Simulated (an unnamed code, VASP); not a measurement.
# Two plane-wave programs on SiO2

The input INCAR:

```
SYSTEM = SiO2
PREC = Accurate
ENCUT = 520
EDIFF = 1E-7
ISMEAR = 0
SIGMA = 0.05
LREAL = .FALSE.
LASPH = .TRUE.
NELM = 60
ALGO = Normal
ISIF = 2
LWAVE = .FALSE.
LCHARG = .FALSE.
GGA = CA
NBANDS = 25
```

Contents of KPOINTS:

```
regular mesh
0
G
  6 6 10
  0 0 0
```

The input POSCAR:

```
SiO2
1.0
    4.5829536288      0.0000000000      0.0000000000
    0.0000000000      4.5829536288      0.0000000000
    0.0000000000      0.0000000000      2.5375814243
Si O
2 4
Direct
    0.5000000000      0.5000000000      0.5000000000
    0.0000000000      0.0000000000      0.0000000000
    0.6944252994      0.6944252994      0.0000000000
    0.1944252994      0.8055747006      0.5000000000
    0.3055747006      0.3055747006      0.0000000000
    0.8055747006      0.1944252994      0.5000000000
```

Input for the unnamed code:

```yaml
crystal:
  lattice:
    - [4.5829536288, 0.0, 0.0]
    - [0.0, 4.5829536288, 0.0]
    - [0.0, 0.0, 2.5375814243]
  atoms:
    - { symbol: Si, position: [0.5, 0.5, 0.5] }
    - { symbol: Si, position: [0.0, 0.0, 0.0] }
    - { symbol: O, position: [0.6944252994, 0.6944252994, 0.0] }
    - { symbol: O, position: [0.1944252994, 0.8055747006, 0.5] }
    - { symbol: O, position: [0.3055747006, 0.3055747006, 0.0] }
    - { symbol: O, position: [0.8055747006, 0.1944252994, 0.5] }
basis:
  ecutwfc: 520.0
kpoints:
  mp_grid: { grid: [6, 6, 10] }
hamiltonian:
  xc: lda
  pseudopotentials: { kind: paw, paw: { folder: soft_1 } }
scf:
  occupations: { method: gaussian, width: 0.05 }
output:
  forces: true
  stress: true
  eigenvalues: true
```

Alike in both runs: task single point; functional LDA; k mesh 6 × 6 × 10; occupations gaussian, width 0.05 eV; no spin polarisation.

|  | VASP | unnamed code |
| --- | --- | --- |
| version | VASP 6.6.1 | unnamed code |
| potentials or method | VASP PAW LDA potentials, release 64 (Si, O), cutoff 520 eV | scalar-relativistic, plane waves, PAW |
| valence electrons in the cell | 32 | 32 |

VASP gave:

- gap on the k mesh at the Fermi level (eV): 3.58
- least direct gap on the mesh (eV): 3.58
- pressure (GPa): -27.3
- traceless stress, the component that is largest in VASP (GPa): 35.48
- rms of the force components (eV/Å): 1.090

Q: Which values does the unnamed code return?

A: gap on the k mesh at the Fermi level (eV): 3.60; least direct gap on the mesh (eV): 3.60; pressure (GPa): -28.2; traceless stress, the component that is largest in VASP (GPa): 34.64; rms of the force components (eV/Å): 1.127.

LDA's correlation is that of Perdew and Zunger in VASP and of Perdew and Wang (1992) in the unnamed code. Atom by atom the forces differ by 0.037 eV/Å (rms over components).

How long it took:

- unnamed code: 5 s of wall time on 2 threads of an Arm Neoverse N1, started by `dft run input.yaml --threads 2 --pin off --max-ram 4096MiB --backend cpu --events-out ev --progress --plain --runs-dir out`.

Each run was timed once on a host shared with other jobs, which can slow it. A run may also have computed things that aren't shown. The unnamed code was a development build.
